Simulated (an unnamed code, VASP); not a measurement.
Two plane-wave programs on Bi

```
Bi
1.0
     1.72903    0.99826    8.71316
    -1.72903    0.99826    8.71316
     0.00000   -1.99651    8.71316
Bi
3
Cartesian
  0.0000 0.0000 0.0000
  0.0000 0.0000 5.7786
  0.0000 0.0000 20.3609
```

Alike in both runs: functional PBEsol; k mesh 15 × 15 × 15; occupations gaussian, width 0.1 eV; no spin polarisation.

The unnamed code relaxed the structure, and its values are those at the end. VASP's run is a single point on that final structure, the one shown.

|  | VASP | unnamed code |
| --- | --- | --- |
| version | VASP 6.6.1 | unnamed code |
| potentials or method | VASP PAW PBE potentials, release 64 (Bi_d) | scalar-relativistic, plane waves, PAW |
| plane-wave cutoff (eV) | 520 | 420 |
| valence electrons in the cell | 45 | 45 |

|  | VASP | unnamed code | unnamed code less VASP |
| --- | --- | --- | --- |
| gap on the k mesh at the Fermi level (eV) | none | none | - |
| pressure (GPa) | -0.1 | 0.0 | +0.07 |

VASP's potentials were made for PBE, not for PBEsol. A gap of «none» marks a metal or a gap that the smearing closes.

Spin-orbit coupling is off throughout.
